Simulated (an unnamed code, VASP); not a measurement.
TiAl2: VASP beside the unnamed code

File INCAR:

```
SYSTEM = TiAl2
PREC = Accurate
ENCUT = 500
EDIFF = 1E-7
ISMEAR = 0
SIGMA = 0.1
LREAL = .False.
LASPH = .True.
NELM = 120
ALGO = Normal
ISIF = 3
LWAVE = .False.
LCHARG = .False.
IBRION = 2
NSW = 100
EDIFFG = -0.005
GGA_COMPAT = .False.
NELMIN = 4
```

Contents of KPOINTS:

```
regular mesh
0
Gamma
  10 10 10
  0 0 0
```

File POSCAR:

```
TiAl2
1.0
    1.9292658437     -5.9696085875      0.0000000000
    1.9292658437      5.9696085875      0.0000000000
    0.0000000000      0.0000000000      3.9333505058
Ti Al
2 4
Direct
    0.6564608717      0.3435391283      0.0000000000
    0.3435391283      0.6564608717      0.0000000000
    0.0000000000      0.0000000000      0.0000000000
    0.8270410807      0.1729589193      0.5000000000
    0.1729589193      0.8270410807      0.5000000000
    0.5000000000      0.5000000000      0.5000000000
```

Input for the unnamed code:

```yaml
crystal:
  lattice:
    - [1.9292658451, -5.9696085922, 0.0]
    - [1.9292658451, 5.9696085922, 0.0]
    - [0.0, 0.0, 3.9333505052]
  atoms:
    - { symbol: Ti, position: [0.6564608717, 0.3435391283, 0.0] }
    - { symbol: Ti, position: [0.3435391283, 0.6564608717, 0.0] }
    - { symbol: Al, position: [0.0, 0.0, 0.0] }
    - { symbol: Al, position: [0.8270410804, 0.1729589196, 0.5] }
    - { symbol: Al, position: [0.1729589196, 0.8270410804, 0.5] }
    - { symbol: Al, position: [0.5, 0.5, 0.5] }
basis:
  ecutwfc: 420
kpoints:
  mp_grid: { grid: [10, 10, 10] }
hamiltonian:
  xc: lda
scf:
  occupations: { method: gaussian, width: 0.1 }
output:
  forces: true
  stress: true
  eigenvalues: true
  write_density: true
  write_potential: true
  elf: true
  volumetric_format: npy
relax:
  adjacent_minimum: "off"
  f_tol: 0.005
  max_steps: 80
  cell: { stress_tol: 0.05 }
```

Alike in both runs: task relaxation of cell and atoms; functional LDA; k mesh 10 × 10 × 10; occupations gaussian, width 0.1 eV; no spin polarisation.

|  | VASP | unnamed code |
| --- | --- | --- |
| version | VASP 6.6.1 | unnamed code |
| potentials or method | VASP PAW LDA potentials, release 64 (Ti_sv, Al) | scalar-relativistic, plane waves, PAW |
| plane-wave cutoff (eV) | 500 | 420 |
| valence electrons in the cell | 36 | 36 |

|  | VASP | unnamed code | unnamed code less VASP |
| --- | --- | --- | --- |
| gap on the k mesh at the Fermi level, each at its own relaxed structure (eV) | none | none | - |
| relaxed volume (Å³/atom) | 15.14 | 15.12 | -0.020 |
| relaxed length of the cell vector where the two differ most in proportion (Å) | 6.281 | 6.278 | -0.0028 |

LDA's correlation is that of Perdew and Zunger in VASP and of Perdew and Wang (1992) in the unnamed code. A gap of «none» marks a metal or a gap that the smearing closes.

Run times:

|  | VASP | unnamed code |
| --- | --- | --- |
| wall time | not given | 75 s |
| run on | 1 core | 2 threads |
| processor | Intel Xeon Platinum 8259CL (Skylake/Cascade Lake) | Intel Xeon Platinum 8259CL (Skylake/Cascade Lake) |
| launch command | `mpirun -np 1 vasp_std > vasp.out` | `dft run input.yaml --threads 2 --pin off --max-ram 6144MiB --backend cpu --events-out ev --progress --plain --runs-dir out` |

Each time is that of a single run on a host shared with other jobs, which can slow it. The unnamed code's time covers its whole relaxation, of 4 steps. The unnamed code was a development build.
